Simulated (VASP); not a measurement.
# TiIn5 (I4/mmm) in VASP: single point with PBE

Aim: the single point of TiIn5 with PBE.

Everything below comes from runs of VASP 6.6.1. Logs are shortened: lines on timing, memory, paths and dates and some standing lists are left out, and cuts for length are marked.

## Step 1: The cell of the first run

Symmetry: I4/mmm, No. 139, tetragonal system. The conventional cell has a = 7.930 Å, b = 7.930 Å, c = 6.106 Å, α = 90.00°, β = 90.00°, γ = 90.00°. Within 3.6 Å of Ti (site symmetry 4/mmm) lie 6 In at 2.75 to 3.05 Å. In (site symmetry m2m) has 1 Ti at 2.75 Å and 3 In at 2.86 to 3.05 Å within 3.6 Å. Within 3.8 Å of In (site symmetry 4/mmm) lie 4 In at 2.86 Å and 2 Ti at 3.05 Å.

The cell was generated, and may not be a known phase.

## Step 2: Single point, PBE, collinear spin

INCAR reads:

```
SYSTEM = TiIn5
  PREC = Accurate
  ENCUT = 520
  EDIFF = 1E-6
  ISMEAR = 0
  SIGMA = 0.1
  LREAL = .False.
  LASPH = .True.
  NELM = 150
  ALGO = Fast
  ISIF = 2
  LWAVE = .False.
  LCHARG = .False.
  ISPIN = 2
  MAGMOM = 1 0 0 0 0 0
  LORBIT = 11
  LMAXMIX = 4
  GGA = PE
  NBANDS = 52
```

KPOINTS reads:

```
regular mesh
0
Gamma
  4 4 4
  0 0 0
```

POSCAR reads:

```
TiIn5
1.0
   -3.9648248173      3.9648248173      3.0528151439
    3.9648248173     -3.9648248173      3.0528151439
    3.9648248173      3.9648248173     -3.0528151439
Ti In
1 5
Direct
    0.0000000000      0.0000000000      0.0000000000
    0.7550768792      0.7550768792      0.5101537583
    0.2449231208      0.2449231208      0.4898462417
    0.7550768792      0.2449231208      0.0000000000
    0.2449231208      0.7550768792      0.0000000000
    0.5000000000      0.5000000000      0.0000000000
```

Potentials or basis: VASP PAW PBE potentials, release 64 (Ti_sv, In_d).

Started as:

```sh
$ cat potpaw_PBE.64/Ti_sv/POTCAR potpaw_PBE.64/In_d/POTCAR > POTCAR
$ mpirun -np 1 vasp_std > vasp.out
```

OUTCAR:

```text
SYSTEM = TiIn5
   PREC = Accurate
   ENCUT = 520
   EDIFF = 1E-6
   ISMEAR = 0
   LREAL = .False.
   LASPH = .True.
   NELM = 150
   ISIF = 2
   ISPIN = 2
   LORBIT = 11
   GGA = PE

 ion  position               nearest neighbor table
   1  0.000  0.000  0.000-   4 2.75   5 2.75   2 2.75   3 2.75   6 3.05   6 3.05
   2  0.755  0.755  0.510-   1 2.75   6 2.86   3 3.05   3 3.05   4 3.88   5 3.88
   3  0.245  0.245  0.490-   1 2.75   6 2.86   2 3.05   2 3.05   4 3.88   5 3.88
   4  0.755  0.245  0.000-   1 2.75   6 2.86   5 3.05   5 3.05   2 3.88   3 3.88
   5  0.245  0.755  0.000-   1 2.75   6 2.86   4 3.05   4 3.05   2 3.88   3 3.88
   6  0.500  0.500  0.000-   2 2.86   3 2.86   5 2.86   4 2.86   1 3.05   1 3.05

  LATTYP: Found a body centered tetragonal cell.
 ALAT       =     7.9296496346
 C/A-ratio  =     0.7699747869

  Lattice vectors:

 A1 = (  -3.9648248173,   3.9648248173,   3.0528151439)
 A2 = (   3.9648248173,  -3.9648248173,   3.0528151439)
 A3 = (   3.9648248173,   3.9648248173,  -3.0528151439)

Analysis of symmetry for initial positions (statically):
=====================================================================
 Subroutine PRICEL returns:
 Original cell was already a primitive cell.

 Routine SETGRP: Setting up the symmetry group for a
 body centered tetragonal supercell.

 Subroutine GETGRP returns: Found 16 space group operations
 (whereof 16 operations were pure point group operations)
 out of a pool of 16 trial point group operations.

The static configuration has the point symmetry D_4h.

Analysis of symmetry for dynamics (positions and initial velocities):
=====================================================================
 Subroutine PRICEL returns:
 Original cell was already a primitive cell.

 Routine SETGRP: Setting up the symmetry group for a
 body centered tetragonal supercell.

 Subroutine GETGRP returns: Found 16 space group operations
 (whereof 16 operations were pure point group operations)
 out of a pool of 16 trial point group operations.

The dynamic configuration has the point symmetry D_4h.

Analysis of structural, dynamic, and magnetic symmetry:
=====================================================================
 Subroutine PRICEL returns:
 Original cell was already a primitive cell.

 Routine SETGRP: Setting up the symmetry group for a
 body centered tetragonal supercell.

 Subroutine GETGRP returns: Found 16 space group operations
 (whereof 16 operations were pure point group operations)
 out of a pool of 16 trial point group operations.

The overall configuration has the point symmetry D_4h.

[... 130 lines left out ...]
 maximum number of plane-waves:      5200
   NGX = 23   NGY = 23   NGZ = 23

 number of electron      77.0000001 magnetization       0.0013370

 Free energy of the ion-electron system (eV)
  ---------------------------------------------------
  ext. energy  EPLUGINS =         0.00000000
  ---------------------------------------------------
  free energy    TOTEN  =       -18.61465543 eV

  energy without entropy =      -18.59044531  energy(sigma->0) =      -18.60255037

 E-fermi :   5.0391     XC(G=0):  -8.9415

 val. band max:        4.9963264512   @ k =   0.2500   0.0000   0.0000
 cond. band min:       5.0414221535   @ k =   0.2500   0.0000   0.0000
 fundamental gap:      0.0450957023
 Fermi energy:         5.0391499264

 spin component 1

 k-point     1 :       0.0000    0.0000    0.0000
  band No.  band energies     occupation
      1     -52.2117      1.00000
      2     -28.5778      1.00000
      3     -28.4506      1.00000
      4     -28.4506      1.00000
      5     -10.0302      1.00000
      6      -9.9645      1.00000
[... 678 lines left out ...]
     49       9.6618      0.00000
     50      10.2571      0.00000
 Fermi energy:         5.0391499264

 spin component 2

 k-point     1 :       0.0000    0.0000    0.0000
  band No.  band energies     occupation
      1     -52.2107      1.00000
      2     -28.5767      1.00000
      3     -28.4498      1.00000
      4     -28.4498      1.00000
      5     -10.0302      1.00000
      6      -9.9645      1.00000
[... 678 lines left out ...]
     49       9.6594      0.00000
     50      10.3596      0.00000
 [bands above 50 left out]

------------------------ aborting loop because EDIFF is reached ----------------------------------------

  FORCE on cell =-STRESS in cart. coord.  units (eV):
  Direction    XX          YY          ZZ          XY          YZ          ZX
  --------------------------------------------------------------------------------------
  -------------------------------------------------------------------------------------
  Total        0.3159792      0.3159792      0.0131025      0.0000000      0.0000000      0.0000000
  in kB        2.6373065      2.6373065      0.1093597      0.0000000      0.0000000      0.0000000
  external PRESSURE =       1.7946576 kB  Pullay stress =       0.0000000 kB

 VOLUME and BASIS-vectors are now :
 -----------------------------------------------------------------------------
  energy-cutoff  :      520.00
  volume of cell :      191.96
      direct lattice vectors                 reciprocal lattice vectors
    -3.964824817  3.964824817  3.052815144     0.000000000  0.126108977  0.163783255
     3.964824817 -3.964824817  3.052815144     0.126108977  0.000000000  0.163783255
     3.964824817  3.964824817 -3.052815144     0.126108977  0.126108977  0.000000000

 POSITION                                       TOTAL-FORCE (eV/Angst)
 -----------------------------------------------------------------------------------
      0.00000      0.00000      0.00000        -0.000000     -0.000000      0.000000
      2.02267      2.02267      3.05282         0.013181      0.013181      0.000000
      1.94215      1.94215     -0.00000        -0.013181     -0.013181     -0.000000
     -2.02267      2.02267      3.05282        -0.013181      0.013181      0.000000
      2.02267     -2.02267      3.05282         0.013181     -0.013181      0.000000
      0.00000      0.00000      3.05282        -0.000000      0.000000      0.000000
 -----------------------------------------------------------------------------------
    total drift:                                0.000000      0.000000     -0.000000

  FREE ENERGIE OF THE ION-ELECTRON SYSTEM (eV)
  ---------------------------------------------------
  free  energy   TOTEN  =       -18.6146554257 eV

  energy  without entropy=      -18.5904453140  energy(sigma->0) =      -18.60255037

 total charge

# of ion       s       p       d       tot
------------------------------------------
    1        2.172   6.059   1.940  10.170
    2        1.011   0.533   9.837  11.381
    3        1.011   0.533   9.837  11.381
    4        1.011   0.533   9.837  11.381
    5        1.011   0.533   9.837  11.381
    6        0.914   0.762   9.829  11.505
--------------------------------------------------
tot          7.129   8.953  51.116  67.199

 magnetization (x)

# of ion       s       p       d       tot
------------------------------------------
    1        0.000   0.000   0.001   0.001
    2        0.000   0.000   0.000   0.000
    3        0.000   0.000   0.000   0.000
    4        0.000   0.000   0.000   0.000
    5        0.000   0.000   0.000   0.000
    6       -0.000  -0.000   0.000  -0.000
--------------------------------------------------
tot          0.000   0.000   0.001   0.001
```

OSZICAR:

```text
N       E                     dE             d eps       ncg     rms          rms(c)
DAV:   1     0.840261551100E+03    0.84026E+03   -0.36066E+04  2720   0.188E+03
DAV:   2     0.904127910045E+02   -0.74985E+03   -0.73103E+03  2704   0.507E+02
DAV:   3    -0.126437678115E+02   -0.10306E+03   -0.99610E+02  3268   0.199E+02
[... 22 lines left out ...]
RMM:  26    -0.186146473431E+02   -0.38009E-05   -0.43745E-05  2808   0.103E-02    0.822E-04
RMM:  27    -0.186146500053E+02   -0.26622E-05   -0.31671E-05  2672   0.851E-03    0.159E-03
RMM:  28    -0.186146520365E+02   -0.20312E-05   -0.23597E-05  2293   0.706E-03    0.169E-03
RMM:  29    -0.186146534987E+02   -0.14622E-05   -0.17084E-05  2075   0.592E-03    0.221E-03
RMM:  30    -0.186146545880E+02   -0.10893E-05   -0.12793E-05  2039   0.517E-03    0.223E-03
RMM:  31    -0.186146554257E+02   -0.83771E-06   -0.96211E-06  2203   0.472E-03
   1 F= -.18614655E+02 E0= -.18602550E+02  d E =-.242101E-01  mag=     0.0014
```

stdout:

```text
POSCAR found type information on POSCAR TiIn
 POSCAR found :  2 types and       6 ions
 scaLAPACK will be used
 LDA part: xc-table for (Slater+PW92), standard interpolation
 POSCAR, INCAR and KPOINTS ok, starting setup
 FFT: planning ... GRIDC
 FFT: planning ... GRID_SOFT
 FFT: planning ... GRID
 WAVECAR not read
 entering main loop
WARNING in EDDRMM: call to ZHEGV failed, returncode =   8  4     50
WARNING in EDDRMM: call to ZHEGV failed, returncode =   8  4     14
WARNING in EDDRMM: call to ZHEGV failed, returncode =   8  4      5
WARNING in EDDRMM: call to ZHEGV failed, returncode =   8  4     28
WARNING in EDDRMM: call to ZHEGV failed, returncode =   6  3     30
WARNING in EDDRMM: call to ZHEGV failed, returncode =   6  3     33
WARNING in EDDRMM: call to ZHEGV failed, returncode =   6  3     51
WARNING in EDDRMM: call to ZHEGV failed, returncode =   6  3     30
WARNING in EDDRMM: call to ZHEGV failed, returncode =   8  4     30
```

Run time: 23 min. Hardware: 1 thread of AMD EPYC 7R13 (Zen 3), shared host; peak memory 0.47 GiB.

What came out:

```yaml
Free_energy: -18.6147 eV
Pressure: 0.2 GPa
Largest_force: 0.019 eV/Å
Net_moment: 0.00 μB per cell
Valence_electrons_inside_the_program's_atomic_spheres: Ti 10.17; In 11.38, 11.51 (each value once)
```

Forces in eV/Å, atoms in the order of the input:
```
Ti   0.000  0.000  0.000
In   0.013  0.013  0.000
In  -0.013 -0.013  0.000
In  -0.013  0.013  0.000
In   0.013 -0.013  0.000
In   0.000  0.000  0.000
```

Stress tensor (GPa, compression positive):
```
0.26 0.00 0.00
0.00 0.26 0.00
0.00 0.00 0.01
```

Caveat: spin-orbit coupling is left out, which moves the levels of the heavy elements.
